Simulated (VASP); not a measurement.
# Ti6O (P-31c) in VASP: notebook

The runs below take Ti6O through single point, with PBEsol.

Program: VASP 6.6.1. These are calculated values, not measurements. Logs are shortened: lines on timing, memory, paths and dates and some standing lists are left out, and cuts for length are marked.

## (1) The cell of the first run

The structure is trigonal, space group P-31c (No. 163). Conventional cell: a = 4.949 Å, b = 4.949 Å, c = 9.186 Å, α = 90.00°, β = 90.00°, γ = 120.00°. Within 3.0 Å of Ti (site symmetry 1) lie 1 O at 2.04 Å and 12 Ti at 2.75 to 2.92 Å. O (site symmetry 32) has 6 Ti at 2.04 Å within 2.7 Å.

## (2) Single point, PBEsol (13.91 Å³/atom)

File INCAR:

```
  PREC = Accurate
  ENCUT = 520
  EDIFF = 1E-6
  ISMEAR = 0
  SIGMA = 0.1
  LREAL = F
  LASPH = T
  NELM = 60
  ALGO = Normal
  ISIF = 2
  LWAVE = F
  LCHARG = F
  GGA = PS
  NBANDS = 91
  KPAR = 2
```

File KPOINTS:

```
Automatic mesh
0
Gamma
  12 12 4
```

File POSCAR:

```
Ti6O
1.0
    4.9485259087      0.0000000000      0.0000000000
   -2.4742629543      4.2855491482      0.0000000000
    0.0000000000      0.0000000000      9.1857298861
Ti O
12 2
Direct
    0.6676011469      1.0014292992      0.1195134349
   -0.0014292992      0.6661718477      0.1195134349
    0.3338281523      0.3323988531      0.1195134349
    1.0014292992      0.6676011469      0.6195134349
    0.6661718477     -0.0014292992      0.6195134349
    0.3323988531      0.3338281523      0.6195134349
    0.3323988531     -0.0014292992      0.8804865651
    1.0014292992      0.3338281523      0.8804865651
    0.6661718477      0.6676011469      0.8804865651
   -0.0014292992      0.3323988531      0.3804865651
    0.3338281523      1.0014292992      0.3804865651
    0.6676011469      0.6661718477      0.3804865651
    0.3333333333      0.6666666667      0.7500000000
    0.6666666667      0.3333333333      0.2500000000
```

Potentials or basis: VASP PAW PBE potentials, release 64 (Ti_sv, O).

The run is started by

```
> cat potpaw_PBE.64/Ti_sv/POTCAR potpaw_PBE.64/O/POTCAR > POTCAR
> mpirun -np 2 vasp_std > vasp.out
```

OUTCAR:

```text
PREC = Accurate
   ENCUT = 520
   EDIFF = 1E-6
   ISMEAR = 0
   LREAL = F
   LASPH = T
   NELM = 60
   ISIF = 2
   GGA = PS

 ion  position               nearest neighbor table
   1  0.668  0.001  0.120-  14 2.04   9 2.75   8 2.75   7 2.75   3 2.85   2 2.85   2 2.86   3 2.86
                             3 2.87   2 2.87  10 2.90  11 2.91  12 2.92
   2  0.999  0.666  0.120-  14 2.04   9 2.75   7 2.75   8 2.75   1 2.85   3 2.85   1 2.86   3 2.86
                             3 2.87   1 2.87  12 2.90  10 2.91  11 2.92
   3  0.334  0.332  0.120-  14 2.04   7 2.75   8 2.75   9 2.75   1 2.85   2 2.85   2 2.86   1 2.86
                             2 2.87   1 2.87  11 2.90  12 2.91  10 2.92
   4  0.001  0.668  0.620-  13 2.04  12 2.75  11 2.75  10 2.75   6 2.85   5 2.85   5 2.86   6 2.86
                             5 2.87   6 2.87   7 2.90   8 2.91   9 2.92
   5  0.666  0.999  0.620-  13 2.04  12 2.75  10 2.75  11 2.75   6 2.85   4 2.85   4 2.86   6 2.86
                             6 2.87   4 2.87   9 2.90   7 2.91   8 2.92
   6  0.332  0.334  0.620-  13 2.04  11 2.75  10 2.75  12 2.75   4 2.85   5 2.85   4 2.86   5 2.86
                             5 2.87   4 2.87   8 2.90   9 2.91   7 2.92
   7  0.332  0.999  0.880-  13 2.04   3 2.75   2 2.75   1 2.75   9 2.85   8 2.85   8 2.86   9 2.86
                             9 2.87   8 2.87   4 2.90   5 2.91   6 2.92
   8  0.001  0.334  0.880-  13 2.04   3 2.75   1 2.75   2 2.75   7 2.85   9 2.85   7 2.86   9 2.86
                             9 2.87   7 2.87   6 2.90   4 2.91   5 2.92
   9  0.666  0.668  0.880-  13 2.04   1 2.75   2 2.75   3 2.75   7 2.85   8 2.85   8 2.86   7 2.86
                             8 2.87   7 2.87   5 2.90   6 2.91   4 2.92
  10  0.999  0.332  0.380-  14 2.04   6 2.75   5 2.75   4 2.75  12 2.85  11 2.85  11 2.86  12 2.86
                            11 2.87  12 2.87   1 2.90   2 2.91   3 2.92
  11  0.334  0.001  0.380-  14 2.04   6 2.75   4 2.75   5 2.75  12 2.85  10 2.85  10 2.86  12 2.86
                            12 2.87  10 2.87   3 2.90   1 2.91   2 2.92
  12  0.668  0.666  0.380-  14 2.04   5 2.75   4 2.75   6 2.75  10 2.85  11 2.85  10 2.86  11 2.86
                            11 2.87  10 2.87   2 2.90   3 2.91   1 2.92
  13  0.333  0.667  0.750-   7 2.04   4 2.04   8 2.04   5 2.04   6 2.04   9 2.04
  14  0.667  0.333  0.250-   1 2.04  10 2.04   2 2.04  11 2.04  12 2.04   3 2.04

  LATTYP: Found a hexagonal cell.
 ALAT       =     4.9485259087
 C/A-ratio  =     1.8562557933

  Lattice vectors:

 A1 = (   4.9485259087,   0.0000000000,   0.0000000000)
 A2 = (  -2.4742629543,   4.2855491482,   0.0000000000)
 A3 = (   0.0000000000,   0.0000000000,   9.1857298861)

Analysis of symmetry for initial positions (statically):
=====================================================================
 Subroutine PRICEL returns:
 Original cell was already a primitive cell.

 Routine SETGRP: Setting up the symmetry group for a
 hexagonal supercell.

 Subroutine GETGRP returns: Found 12 space group operations
 (whereof  6 operations were pure point group operations)
 out of a pool of 24 trial point group operations.

The static configuration has the point symmetry S_6 .
 The point group associated with its full space group is D_3d.

Analysis of symmetry for dynamics (positions and initial velocities):
=====================================================================
 Subroutine PRICEL returns:
 Original cell was already a primitive cell.

 Routine SETGRP: Setting up the symmetry group for a
 hexagonal supercell.

 Subroutine GETGRP returns: Found 12 space group operations
 (whereof  6 operations were pure point group operations)
 out of a pool of 24 trial point group operations.

The dynamic configuration has the point symmetry S_6 .
 The point group associated with its full space group is D_3d.

 Subroutine INISYM returns: Found 12 space group operations
 (whereof  6 operations are pure point group operations),
 and found     1 'primitive' translations

----------------------------------------------------------------------------------------

                                     Primitive cell

  volume of cell :     194.8032

  direct lattice vectors                    reciprocal lattice vectors
     4.948525909  0.000000000  0.000000000     0.202080381  0.116671162  0.000000000
    -2.474262954  4.285549148  0.000000000     0.000000000  0.233342325  0.000000000
     0.000000000  0.000000000  9.185729886     0.000000000  0.000000000  0.108864512

  length of vectors
     4.948525909  4.948525909  9.185729886     0.233342324  0.233342325  0.108864512

  position of ions in fractional coordinates (direct lattice)
[... 55 lines left out ...]

 Found     69 irreducible k-points:

 Following reciprocal coordinates:
            Coordinates               Weight
  0.000000  0.000000  0.000000      1.000000
  0.083333  0.000000  0.000000      6.000000
  0.166667 -0.000000  0.000000      6.000000
  0.250000  0.000000  0.000000      6.000000
  0.333333  0.000000  0.000000      6.000000
  0.416667 -0.000000  0.000000      6.000000
[... 16 lines left out ...]
  0.250000  0.000000  0.250000     12.000000
  0.333333  0.000000  0.250000     12.000000
 [... further k-points ...]
   k-points           NKPTS =     69   k-points in BZ     NKDIM =     69   number of bands    NBANDS=     91
   number of dos      NEDOS =    301   number of ions     NIONS =     14
   total plane-waves  NPLWV = 112000
   dimension x,y,z NGX =    40 NGY =   40 NGZ =   70
   dimension x,y,z NGXF=    80 NGYF=   80 NGZF=  140
   ions per type =              12   2
   NGX,Y,Z   is equivalent  to a cutoff of  13.44, 13.44, 12.67 a.u.
   NGXF,Y,Z  is equivalent  to a cutoff of  26.88, 26.88, 25.34 a.u.
 SYSTEM =  unknown system
   PREC   = accura    normal or accurate (medium, high low for compatibility)
   ISTART =      0    job   : 0-new  1-cont  2-samecut
   ICHARG =      2    charge: 1-file 2-atom 10-const
   ISPIN  =      1    spin polarized calculation?
   LNONCOLLINEAR =      F non collinear calculations
   LSORBIT =      F    spin-orbit coupling
   LASPH  =      T    aspherical Exc in radial PAW
   ENCUT  =  520.0 eV  38.22 Ry    6.18 a.u.   9.20  9.20 17.08*2*pi/ulx,y,z
   NELM   =     60;   NELMIN=  2; NELMDL= -5     # of ELM steps
   EDIFF  = 0.1E-05   stopping-criterion for ELM
   LREAL  =      F    real-space projection
   EDIFFG = 0.1E-04   stopping-criterion for IOM
   NSW    =      0    number of steps for IOM
   IBRION =     -1    ionic relax: 0-MD 1-quasi-New 2-CG
   NFREE  =      0    steps in history (QN), initial steepest desc. (CG)
   ISIF   =      2    stress and relaxation
   ISYM   =      2    0-nonsym 1-usesym 2-fastsym
   POTIM  = 0.5000    time-step for ionic-motion
   TEBEG  =    0.0;   TEEND  =   0.0 temperature during run
   PSTRESS=    0.0 pullay stress
   NELECT =     156.0000    total number of electrons
   NUPDOWN=      -1.0000    fix difference up-down
   EMIN   =  10.00;   EMAX   =-10.00  energy-range for DOS
   EFERMI =   0.00;   METHOD = LEGACY
   ISMEAR =     0;   SIGMA  =   0.10  broadening in eV -4-tet -1-fermi 0-gaus
   EFERMI_NEDOS =   21; number of points for ismear=-14 and -15
   IALGO  =     38    algorithm
   IMIX   =      4    mixing-type and parameters
     AMIX     =   0.40;   BMIX     =  1.00
     AMIX_MAG =   1.60;   BMIX_MAG =  1.00
  volume/ion in A,a.u.               =      13.91        93.90
  Fermi-wavevector in a.u.,A,eV,Ry     =   1.520259  2.872874 31.445631  2.311189
  Thomas-Fermi vector in A             =   2.629134
   LORBIT       =      0    0 simple, 1 ext, 2 COOP (PROOUT), +10 PAW based schemes
   GGA     = PS    functional components
   LHFCALC =     F    Hartree Fock is set to
   AEXX    =    0.0000 exact exchange contribution
   IVDW    =     0    specifies the selected vdW correction
   LEPSILON=     F    determine dielectric tensor
   LRPA    =     F    only Hartree local field effects (RPA)
 non-spin polarized calculation
 Gauss-broadening in eV      SIGMA  =   0.10
  energy-cutoff  :      520.00
  volume of cell :      194.80
 maximum number of plane-waves:      5276
 NGX is ok and might be reduce to    40

 number of electron     156.0000004 magnetization

 Free energy of the ion-electron system (eV)
  ---------------------------------------------------
  ext. energy  EPLUGINS =         0.00000000
  ---------------------------------------------------
  free energy    TOTEN  =      -122.31222347 eV

  energy without entropy =     -122.27279812  energy(sigma->0) =     -122.29251080

 E-fermi :   9.5570     XC(G=0): -12.3407

 val. band max:        9.5445699934   @ k =   0.2500   0.0833   0.5000
 cond. band min:       9.5607860041   @ k =   0.1667   0.0833   0.0000
 fundamental gap:      0.0162160107
 Fermi energy:         9.5569505788

 k-point     1 :       0.0000    0.0000    0.0000
  band No.  band energies     occupation
      1     -46.9571      2.00000
      2     -46.8889      2.00000
      3     -46.8388      2.00000
      4     -46.7690      2.00000
      5     -46.7457      2.00000
      6     -46.7457      2.00000
[... 2221 lines left out ...]
     89      10.7152      0.00000
     90      10.7931      0.00000

 [... further k-points ...]

 [bands above 90 left out]

------------------------ aborting loop because EDIFF is reached ----------------------------------------

  FORCE on cell =-STRESS in cart. coord.  units (eV):
  Direction    XX          YY          ZZ          XY          YZ          ZX
  --------------------------------------------------------------------------------------
  -------------------------------------------------------------------------------------
  Total       11.8205739     11.8205739     11.8745221      0.0000000      0.0000000      0.0000000
  in kB       97.2194471     97.2194471     97.6631487      0.0000000      0.0000000      0.0000000
  external PRESSURE =      97.3673477 kB  Pullay stress =       0.0000000 kB

 VOLUME and BASIS-vectors are now :
 -----------------------------------------------------------------------------
  energy-cutoff  :      520.00
  volume of cell :      194.80
      direct lattice vectors                 reciprocal lattice vectors
     4.948525909  0.000000000  0.000000000     0.202080381  0.116671162  0.000000000
    -2.474262954  4.285549148  0.000000000     0.000000000  0.233342325  0.000000000
     0.000000000  0.000000000  9.185729886     0.000000000  0.000000000  0.108864512

 POSITION                                       TOTAL-FORCE (eV/Angst)
 -----------------------------------------------------------------------------------
      3.30011      0.00613      1.09782         0.018455     -0.030475     -0.029938
      3.29317      2.85491      1.09782         0.017165      0.031220     -0.029938
      0.82952      1.42451      1.09782        -0.035620     -0.000745     -0.029938
     -1.64475      2.86104      5.69068        -0.035620      0.000745     -0.029938
      0.82584      4.27942      5.69068         0.018455      0.030475     -0.029938
      0.81891      1.43064      5.69068         0.017165     -0.031220     -0.029938
     -0.82584      4.27942      8.08791        -0.018455      0.030475      0.029938
     -0.81891      1.43064      8.08791        -0.017165     -0.031220      0.029938
      1.64475      2.86104      8.08791         0.035620      0.000745      0.029938
      4.11901      1.42451      3.49505         0.035620     -0.000745      0.029938
      1.64842      0.00613      3.49505        -0.018455     -0.030475      0.029938
      1.65536      2.85491      3.49505        -0.017165      0.031220      0.029938
     -0.00000      2.85703      6.88930        -0.000000      0.000000     -0.000000
      2.47426      1.42852      2.29643        -0.000000      0.000000     -0.000000
 -----------------------------------------------------------------------------------
    total drift:                                0.000002     -0.000002     -0.000001

  FREE ENERGIE OF THE ION-ELECTRON SYSTEM (eV)
  ---------------------------------------------------
  free  energy   TOTEN  =      -122.3122234716 eV

  energy  without entropy=     -122.2727981213  energy(sigma->0) =     -122.29251080
```

Wall time 7.4 min (2 MPI ranks of Intel Xeon 6975P-C (Granite Rapids), shared host); peak memory 0.89 GiB.

Results:

```
Free energy            : -122.3122 eV
Pressure               : 9.7 GPa
Largest force          : 0.047 eV/Å
Band gap on the k mesh : zero (bands 78 and 79 overlap by 0.19 eV)
```

Forces on the atoms (eV/Å):
```
Ti   0.018 -0.030 -0.030
Ti   0.017  0.031 -0.030
Ti  -0.036 -0.001 -0.030
Ti  -0.036  0.001 -0.030
Ti   0.018  0.030 -0.030
Ti   0.017 -0.031 -0.030
Ti  -0.018  0.030  0.030
Ti  -0.017 -0.031  0.030
Ti   0.036  0.001  0.030
Ti   0.036 -0.001  0.030
Ti  -0.018 -0.030  0.030
Ti  -0.017  0.031  0.030
O    0.000  0.000  0.000
O    0.000  0.000  0.000
```

Caveat: the cell stands under pressure; the PAW data sets were made with another functional, which shifts forces and pressure a little.

## (3) Single point, PBEsol (14.36 Å³/atom)

This run uses another cell than the first one, of 14.36 Å³/atom.

File INCAR:

```
PREC     = Accurate       # precision mode
ENCUT    = 520            # plane-wave cutoff, eV
EDIFF    = 1E-6           # SCF threshold, eV
ISMEAR   = 0              # smearing method
SIGMA    = 0.1            # smearing width, eV
LREAL    = F              # projectors in reciprocal space
LASPH    = T              # aspherical terms in the spheres
NELM     = 60             # most SCF steps
ALGO     = Normal         # electronic algorithm
ISIF     = 2              # what is computed and relaxed
LWAVE    = F              # write WAVECAR
LCHARG   = F              # write CHGCAR
GGA      = PS             # functional
NBANDS   = 91             # bands
KPAR     = 2
```

File KPOINTS:

```
regular mesh
0
Gamma
  12 12 4
```

File POSCAR:

```
Ti6O
1.0
    5.0014709616      0.0000000000      0.0000000000
   -2.5007354808      4.3314009090      0.0000000000
    0.0000000000      0.0000000000      9.2792685702
Ti O
12 2
Direct
    0.6678655833      1.0028145917      0.1195268223
   -0.0028145917      0.6650509916      0.1195268223
    0.3349490084      0.3321344167      0.1195268223
    1.0028145917      0.6678655833      0.6195268223
    0.6650509916     -0.0028145917      0.6195268223
    0.3321344167      0.3349490084      0.6195268223
    0.3321344167     -0.0028145917      0.8804731777
    1.0028145917      0.3349490084      0.8804731777
    0.6650509916      0.6678655833      0.8804731777
   -0.0028145917      0.3321344167      0.3804731777
    0.3349490084      1.0028145917      0.3804731777
    0.6678655833      0.6650509916      0.3804731777
    0.3333333333      0.6666666667      0.7500000000
    0.6666666667      0.3333333333      0.2500000000
```

Potentials or basis: VASP PAW PBE potentials, release 64 (Ti_sv, O).

The run is started by

```
> cat potpaw_PBE.64/Ti_sv/POTCAR potpaw_PBE.64/O/POTCAR > POTCAR
> mpirun -np 2 vasp_std > vasp.out
```

It took 8 min on 2 MPI ranks of Intel Xeon 6975P-C (Granite Rapids), shared host; peak memory 0.91 GiB.

Results (log left out):

| Item | Value |
| --- | --- |
| Free energy | -122.5863 eV |
| Pressure | 4.5 GPa |
| Largest force | 0.044 eV/Å |
| Band gap on the k mesh | zero (bands 78 and 79 overlap by 0.20 eV) |

Forces in eV/Å, atoms in the order of the input:
```
Ti   0.017 -0.028 -0.029
Ti   0.016  0.029 -0.029
Ti  -0.033 -0.001 -0.029
Ti  -0.033  0.001 -0.029
Ti   0.017  0.028 -0.029
Ti   0.016 -0.029 -0.029
Ti  -0.017  0.028  0.029
Ti  -0.016 -0.029  0.029
Ti   0.033  0.001  0.029
Ti   0.033 -0.001  0.029
Ti  -0.017 -0.028  0.029
Ti  -0.016  0.029  0.029
O    0.000  0.000  0.000
O    0.000  0.000  0.000
```

Levels at points of the mesh, in eV from the Fermi level:
```tsv
k point	band 76	band 77	band 78	band 79	band 80	band 81
(0.00, 0.00, 0.00)	-0.26	-0.26	-0.09	-0.09	0.06	0.50
(0.50, 0.00, 0.00)	-0.61	-0.53	-0.48	0.22	0.34	0.35
(0.00, 0.00, 0.50)	-0.33	-0.07	-0.07	-0.07	-0.07	0.44
(0.50, 0.00, 0.50)	-0.77	-0.23	-0.23	0.20	0.20	0.63
```

Caveat: the cell stands under pressure; the PAW data sets were made with another functional, which shifts forces and pressure a little.
